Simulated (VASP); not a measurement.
# Pt (Immm) in VASP: single point with r2SCAN

Aim: the single point of Pt with r2SCAN.

Everything below comes from runs of VASP 6.6.1. Logs are shortened: lines on timing, memory, paths and dates and some standing lists are left out, and cuts for length are marked.

## (1) The cell of the first run

It takes space group Immm (No. 71, orthorhombic). The conventional cell has a = 2.744 Å, b = 2.828 Å, c = 3.940 Å, α = 90.00°, β = 90.00°, γ = 90.00°. Pt (site symmetry mmm) has 12 Pt at 2.74 to 2.83 Å within 3.6 Å.

## (2) Single point, r2SCAN (strain +0.0300 x Voigt [0, 0, 0, 1, 0, 0])

POSCAR reads:

```
Pt
1.0
    0.0000000000      1.9996620368      1.9996620368
    1.9701103811      0.0295516557      1.9701103811
    1.9701103811      1.9701103811      0.0295516557
Pt
1
Direct
    0.0000000000      0.0000000000      0.0000000000
```

INCAR.step1 reads:

```
SYSTEM = Pt
PREC = Accurate ; ENCUT = 550
ISMEAR = 0 ; SIGMA = 0.15
LREAL = .False. ; LASPH = .True.
NELM = 120 ; NBANDS = 11
GGA = PE ; ALGO = Normal
EDIFF = 1E-5 ; LWAVE = .True.
LCHARG = .False. ; GGA_COMPAT = .False.
```

INCAR.step2 reads:

```
SYSTEM = Pt
PREC = Accurate ; ENCUT = 550
EDIFF = 1E-6 ; ISMEAR = 0
SIGMA = 0.15 ; LREAL = .False.
LASPH = .True. ; NELM = 120
ALGO = Normal ; ISIF = 2
LWAVE = .False. ; LCHARG = .True.
METAGGA = R2SCAN ; LMIXTAU = .True.
LELF = .True. ; LVHAR = .True.
NBANDS = 11 ; ISTART = 1
GGA_COMPAT = .False.
```

KPOINTS reads:

```
regular mesh
0
Gamma
  26 26 26
  0 0 0
```

Potentials or basis: VASP PAW PBE potentials, release 64 (Pt).

Command:

```
$ cat potpaw_PBE.64/Pt/POTCAR > POTCAR
$ cp INCAR.step1 INCAR
$ mpirun -np 1 vasp_std > vasp.out
$ cp INCAR.step2 INCAR
$ mpirun -np 1 vasp_std > vasp.out
```

OUTCAR:

```text
SYSTEM = Pt
   PREC = Accurate
   ENCUT = 550
   EDIFF = 1E-6
   ISMEAR = 0
   LREAL = .False.
   LASPH = .True.
   NELM = 120
   ISIF = 2
   METAGGA = R2SCAN
   ISTART = 1

 ion  position               nearest neighbor table
   1  0.000  0.000  0.000-

  LATTYP: Found a body centered orthorhombic cell.
 ALAT       =     2.7443644680
 B/A-ratio  =     1.0304568528
 C/A-ratio  =     1.4357498095

  Lattice vectors:

 A1 = (  -1.9701103811,   1.9701103811,   0.0295516557)
 A2 = (  -1.9701103811,  -1.9701103811,  -0.0295516557)
 A3 = (   1.9701103811,   0.0295516557,   1.9701103811)

Analysis of symmetry for initial positions (statically):
=====================================================================
 Subroutine PRICEL returns:
 Original cell was already a primitive cell.

 Routine SETGRP: Setting up the symmetry group for a
 body centered orthorhombic supercell.

 Subroutine GETGRP returns: Found  8 space group operations
 (whereof  8 operations were pure point group operations)
 out of a pool of  8 trial point group operations.

The static configuration has the point symmetry D_2h.

Analysis of symmetry for dynamics (positions and initial velocities):
=====================================================================
 Subroutine PRICEL returns:
 Original cell was already a primitive cell.

 Routine SETGRP: Setting up the symmetry group for a
 body centered orthorhombic supercell.

 Subroutine GETGRP returns: Found  8 space group operations
 (whereof  8 operations were pure point group operations)
 out of a pool of  8 trial point group operations.

The dynamic configuration has the point symmetry D_2h.

 Subroutine INISYM returns: Found  8 space group operations
 (whereof  8 operations are pure point group operations),
 and found     1 'primitive' translations

----------------------------------------------------------------------------------------

                                     Primitive cell

  volume of cell :      15.2899

  direct lattice vectors                    reciprocal lattice vectors
     0.000000000  1.999662037  1.999662037    -0.253792886  0.250042253  0.250042253
     1.970110381  0.029551656  1.970110381     0.253792886 -0.257657753  0.257657753
     1.970110381  1.970110381  0.029551656     0.253792886  0.257657753 -0.257657753

  length of vectors
     2.827949173  2.786313537  2.786313537     0.435262088  0.444056150  0.444056150

  position of ions in fractional coordinates (direct lattice)
     0.000000000  0.000000000  0.000000000

  ion indices of the primitive-cell ions
   primitive index   ion index
                 1           1

----------------------------------------------------------------------------------------

 KPOINTS: regular mesh

Automatic generation of k-mesh.
 Grid dimensions read from file:
 generate k-points for:   26   26   26

 Generating k-lattice:

  Cartesian coordinates                     Fractional coordinates (reciprocal lattice)
    -0.009761265  0.009617010  0.009617010     0.038461538  0.000000000  0.000000000
     0.009761265 -0.009909914  0.009909914     0.000000000  0.038461538 -0.000000000
     0.009761265  0.009909914 -0.009909914     0.000000000  0.000000000  0.038461538

  Length of vectors
     0.016740850  0.017079083  0.017079083

  Shift w.r.t. Gamma in fractional coordinates (k-lattice)
     0.000000000  0.000000000  0.000000000

 Subroutine IBZKPT returns following result:
 ===========================================

 Found   2471 irreducible k-points:

 Following reciprocal coordinates:
            Coordinates               Weight
  0.000000  0.000000  0.000000      1.000000
  0.038462  0.000000  0.000000      4.000000
  0.076923  0.000000  0.000000      4.000000
  0.115385  0.000000  0.000000      4.000000
  0.153846  0.000000  0.000000      4.000000
  0.192308  0.000000  0.000000      4.000000
[... 16 lines left out ...]
  0.307692  0.038462  0.000000      8.000000
  0.346154  0.038462 -0.000000      8.000000
 [... further k-points ...]
   k-points           NKPTS =   2471   k-points in BZ     NKDIM =   2471   number of bands    NBANDS=     11
   number of dos      NEDOS =    301   number of ions     NIONS =      1
   total plane-waves  NPLWV =  13824
   dimension x,y,z NGX =    24 NGY =   24 NGZ =   24
   dimension x,y,z NGXF=    48 NGYF=   48 NGZF=   48
   ions per type =               1
   NGX,Y,Z   is equivalent  to a cutoff of  14.11, 14.32, 14.32 a.u.
   NGXF,Y,Z  is equivalent  to a cutoff of  28.22, 28.64, 28.64 a.u.
 SYSTEM =  Pt
   PREC   = accura    normal or accurate (medium, high low for compatibility)
   ISTART =      1    job   : 0-new  1-cont  2-samecut
   ICHARG =      0    charge: 1-file 2-atom 10-const
   ISPIN  =      1    spin polarized calculation?
   LNONCOLLINEAR =      F non collinear calculations
   LSORBIT =      F    spin-orbit coupling
   LASPH  =      T    aspherical Exc in radial PAW
   ENCUT  =  550.0 eV  40.42 Ry    6.36 a.u.   5.41  5.33  5.33*2*pi/ulx,y,z
   NELM   =    120;   NELMIN=  2; NELMDL=  0     # of ELM steps
   EDIFF  = 0.1E-05   stopping-criterion for ELM
   LREAL  =      F    real-space projection
   EDIFFG = 0.1E-04   stopping-criterion for IOM
   NSW    =      0    number of steps for IOM
   IBRION =     -1    ionic relax: 0-MD 1-quasi-New 2-CG
   NFREE  =      0    steps in history (QN), initial steepest desc. (CG)
   ISIF   =      2    stress and relaxation
   ISYM   =      2    0-nonsym 1-usesym 2-fastsym
   POTIM  = 0.5000    time-step for ionic-motion
   TEBEG  =    0.0;   TEEND  =   0.0 temperature during run
   PSTRESS=    0.0 pullay stress
   NELECT =      10.0000    total number of electrons
   NUPDOWN=      -1.0000    fix difference up-down
   EMIN   =  10.00;   EMAX   =-10.00  energy-range for DOS
   EFERMI =   0.00;   METHOD = LEGACY
   ISMEAR =     0;   SIGMA  =   0.15  broadening in eV -4-tet -1-fermi 0-gaus
   EFERMI_NEDOS =   21; number of points for ismear=-14 and -15
   IALGO  =     38    algorithm
   IMIX   =      4    mixing-type and parameters
     AMIX     =   0.40;   BMIX     =  1.00
     AMIX_MAG =   1.60;   BMIX_MAG =  1.00
  volume/ion in A,a.u.               =      15.29       103.18
  Fermi-wavevector in a.u.,A,eV,Ry     =   1.421042  2.685380 27.475058  2.019360
  Thomas-Fermi vector in A             =   2.541893
   LORBIT       =      0    0 simple, 1 ext, 2 COOP (PROOUT), +10 PAW based schemes
   METAGGA = R2SCAN    functional components
   LHFCALC =     F    Hartree Fock is set to
   AEXX    =    0.0000 exact exchange contribution
   IVDW    =     0    specifies the selected vdW correction
   LEPSILON=     F    determine dielectric tensor
   LRPA    =     F    only Hartree local field effects (RPA)
 non-spin polarized calculation
 Gauss-broadening in eV      SIGMA  =   0.15
  energy-cutoff  :      550.00
  volume of cell :       15.29
 maximum number of plane-waves:       465
 NGX is ok and might be reduce to    24

 number of electron      10.0000000 magnetization

 Free energy of the ion-electron system (eV)
  ---------------------------------------------------
  ext. energy  EPLUGINS =         0.00000000
  ---------------------------------------------------
  free energy    TOTEN  =       -51.50720070 eV

  energy without entropy =      -51.48649588  energy(sigma->0) =      -51.49684829

 E-fermi :  10.7458     XC(G=0): -14.5366

 val. band max:       10.7455856259   @ k =  -0.1923   0.2692   0.2308
 cond. band min:      10.7469995125   @ k =  -0.2308   0.5000   0.1154
 fundamental gap:      0.0014138866
 Fermi energy:        10.7458017576

 k-point     1 :       0.0000    0.0000    0.0000
  band No.  band energies     occupation
      1       0.4160      2.00000
      2       6.7464      2.00000
      3       6.8903      2.00000
      4       7.1055      2.00000
      5       9.0470      2.00000
      6       9.0556      2.00000
      7      26.2590      0.00000
      8      30.8578      0.00000
      9      31.3794      0.00000
     10      31.8886      0.00000
     11      37.1875      0.00000

 k-point     2 :       0.0385    0.0000    0.0000
  band No.  band energies     occupation
      1       0.4758      2.00000
      2       6.7369      2.00000
      3       6.8951      2.00000
      4       7.1292      2.00000
      5       9.0364      2.00000
      6       9.0447      2.00000
      7      26.3475      0.00000
      8      30.6300      0.00000
      9      31.3824      0.00000
     10      31.9766      0.00000
     11      37.5434      0.00000

 k-point     3 :       0.0769    0.0000    0.0000
  band No.  band energies     occupation
      1       0.6529      2.00000
      2       6.6894      2.00000
      3       6.9294      2.00000
      4       7.1956      2.00000
      5       9.0098      2.00000
      6       9.0175      2.00000
      7      26.6000      0.00000
      8      29.8966      0.00000
      9      31.6015      0.00000
     10      32.2366      0.00000
     11      38.3325      0.00000

 k-point     4 :       0.1154    0.0000    0.0000
  band No.  band energies     occupation
      1       0.9387      2.00000
      2       6.6035      2.00000
      3       6.9966      2.00000
      4       7.2905      2.00000
      5       8.9839      2.00000
      6       8.9905      2.00000
      7      26.9694      0.00000
      8      28.8992      0.00000
      9      32.0306      0.00000
     10      32.6571      0.00000
     11      38.3054      0.00000
[... 239 lines left out ...]
 k-point    22 :       0.2692    0.0385    0.0000
  band No.  band energies     occupation
      1       2.5651      2.00000
      2       6.5204      2.00000
      3       7.1106      2.00000
      4       7.4340      2.00000
      5       9.2102      2.00000
      6       9.5378      2.00000
      7      24.2582      0.00000
      8      27.9756      0.00000
      9      33.2744      0.00000
     10      34.7645      0.00000
     11      35.6675      0.00000

 k-point    23 :       0.3077    0.0385    0.0000
  band No.  band energies     occupation
      1       2.9232      2.00000
      2       6.8313      2.00000
      3       7.0340      2.00000
      4       7.3526      2.00000
      5       9.5162      2.00000
      6       9.7966      2.00000
      7      22.7983      0.00000
      8      27.6355      0.00000
      9      32.9372      0.00000
     10      34.4833      0.00000
     11      36.1559      0.00000

 k-point    24 :       0.3462    0.0385   -0.0000
  band No.  band energies     occupation
      1       3.1550      2.00000
      2       6.9404      2.00000
      3       7.2468      2.00000
      4       7.3719      2.00000
      5       9.8628      2.00000
      6      10.0803      2.00000
      7      21.2897      0.00000
      8      27.1949      0.00000
      9      32.2673      0.00000
     10      33.6153      0.00000
     11      36.9907      0.00000

 [... further k-points ...]

------------------------ aborting loop because EDIFF is reached ----------------------------------------

  FORCE on cell =-STRESS in cart. coord.  units (eV):
  Direction    XX          YY          ZZ          XY          YZ          ZX
  --------------------------------------------------------------------------------------
  -------------------------------------------------------------------------------------
  Total        0.0455939      0.1256341      0.1256341      0.0000000     -0.1876547      0.0000000
  in kB        4.7776360     13.1647958     13.1647958      0.0000000    -19.6637382      0.0000000
  external PRESSURE =      10.3690758 kB  Pullay stress =       0.0000000 kB

 VOLUME and BASIS-vectors are now :
 -----------------------------------------------------------------------------
  energy-cutoff  :      550.00
  volume of cell :       15.29
      direct lattice vectors                 reciprocal lattice vectors
     0.000000000  1.999662037  1.999662037    -0.253792886  0.250042253  0.250042253
     1.970110381  0.029551656  1.970110381     0.253792886 -0.257657753  0.257657753
     1.970110381  1.970110381  0.029551656     0.253792886  0.257657753 -0.257657753

 POSITION                                       TOTAL-FORCE (eV/Angst)
 -----------------------------------------------------------------------------------
      0.00000      0.00000      0.00000         0.000000     -0.000000     -0.000000
 -----------------------------------------------------------------------------------
    total drift:                                0.000000     -0.000000     -0.000000

  FREE ENERGIE OF THE ION-ELECTRON SYSTEM (eV)
  ---------------------------------------------------
  free  energy   TOTEN  =       -51.5072006966 eV

  energy  without entropy=      -51.4864958789  energy(sigma->0) =      -51.49684829
```

Run time: 35 min. Hardware: 1 thread of AMD EPYC 7R43 (Zen 3), shared host; peak memory 0.5 GiB.

What came out:

```
Free energy            : -51.5072 eV
Pressure               : 1.0 GPa
Band gap on the k mesh : zero (bands 5 and 6 overlap by 2.39 eV)
```

Caveat: the cell differs from its parent crystal (strain +0.0300 x Voigt [0, 0, 0, 1, 0, 0]); the PAW data sets were made with another functional, which shifts forces and pressure a little; spin-orbit coupling is left out, which moves the levels of the heavy elements.
